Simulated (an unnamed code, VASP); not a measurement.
## Two plane-wave programs on MnS

```
Mn S
1.0
     1.87755    1.08400    6.09624
    -1.87755    1.08400    6.09624
     0.00000   -2.16801    6.09624
Mn S
2 2
Cartesian
  0.0000 0.0000 0.0000
  0.0000 0.0000 9.1444
  0.0000 0.0000 13.7165
  0.0000 0.0000 4.5722
```

Alike in both runs: task single point; functional PBE; k mesh 7 × 7 × 7; occupations fermi-dirac, width 0.1 eV; collinear spin; Hubbard terms Mn d U = 4.4 eV, J = 0.9 eV.

```csv
,VASP,unnamed code
version,VASP 6.6.1,unnamed code
potentials or method,"VASP PAW PBE potentials, release 64 (Mn_pv, S), cutoff 520 eV","plane waves, PAW"
valence electrons in the cell,38,42
```

|  | VASP | unnamed code | unnamed code less VASP |
| --- | --- | --- | --- |
| net moment per atom (μB) | 2.50 | 2.50 | 0.000 |
| size of the moment on the site where the two differ most (μB) | 4.59 | 4.53 | -0.063 |

Site moments also hang on the region over which each program counts them. The programs project onto different local orbitals, so the same U acts differently, and such runs can settle in different states. VASP's potentials hold 38 valence electrons a cell and the unnamed code's 42, so a difference there can come from the potentials and not from the codes.
